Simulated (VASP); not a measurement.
Al, 2 atoms in the cell. It takes space group P6/mmm (No. 191, hexagonal). Conventional cell: a = 4.547 Å, b = 4.547 Å, c = 2.754 Å, α = 90.00°, β = 90.00°, γ = 120.00°. Within 3.5 Å of Al (site symmetry -6m2) lie 5 Al at 2.63 to 2.75 Å. This isn't the form of Al at room conditions, which is fcc.

```yaml
Program: VASP 6.6.1
Task: relaxation of cell and atoms
Functional: r2SCAN
Potentials_or_basis: VASP PAW PBE potentials, release 64 (Al)
Cutoff: 600 eV
k_mesh: 7 × 7 × 10
Occupations: fermi-dirac, width 0.05 eV
Spin: no spin polarisation
Target_pressure: 20 GPa
Dipole_correction: no
Further_INCAR_settings: ALGO = Normal; EDIFF = 1e-07; IBRION = 2; EDIFFG = -0.01; NSW = 60; ISIF = 3
```

Potentials or basis: VASP PAW PBE potentials, release 64 (Al).

Launch:

```console
$ cat potpaw_PBE.64/Al/POTCAR > POTCAR
$ cp INCAR.step1 INCAR
$ mpirun -np 1 vasp_std > vasp.out
$ cp INCAR.step2 INCAR
$ mpirun -np 1 vasp_std > vasp.out
```

Hardware: 1 thread of Oxide Virtual Turin-like Processor (shared host).

Task: How long does it take, and how much memory?

Result: Wall time 17 min on 1 thread of Oxide Virtual Turin-like Processor (shared host), peak memory 0.17 GiB. Counts: k points 96, ion steps 7.
